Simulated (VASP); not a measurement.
Input of a VASP 6.6.1 run:

File INCAR:

```
ALGO = Normal
EDIFF = 1E-6
ENCUT = 500
GGA = PE
GGA_COMPAT = False
ISIF = 2
ISMEAR = 0
LASPH = True
LCHARG = False
LREAL = False
LWAVE = False
NBANDS = 15
NELM = 120
PREC = Accurate
SIGMA = 0.05
```

Contents of KPOINTS:

```
k-points
0
Gamma
  6 6 6
```

The input POSCAR:

```
RaSe
1.0
    4.5610738450      0.0000000000      0.0000000000
   -2.2805369225      3.9500058183      0.0000000000
    0.0000000000      0.0000000000      4.1846078308
Ra Se
1 1
Direct
    0.0000000000      0.0000000000      0.0000000000
    0.6666666667      0.3333333333      0.5000000000
```

Potentials or basis: VASP PAW PBE potentials, release 64 (Ra_sv, Se).

Run with:

```sh
$ cat potpaw_PBE.64/Ra_sv/POTCAR potpaw_PBE.64/Se/POTCAR > POTCAR
$ mpirun -np 1 vasp_std > vasp.out
```

Estimate the pressure.

2.0 GPa.

Estimate the band gap on the k mesh.

1.73 eV.

Stress tensor (GPa, compression positive):
```
1.96 0.00 0.00
0.00 1.96 0.00
0.00 0.00 2.07
```

Caveat: spin-orbit coupling is left out, which moves the levels of the heavy elements. A k mesh can miss the band edges.

Run time: the PBE single point behind this (2 atoms in its input) took 51 s (wall time) on one MPI rank of Intel Xeon 8259CL. The host was shared with other jobs, which can slow a run.
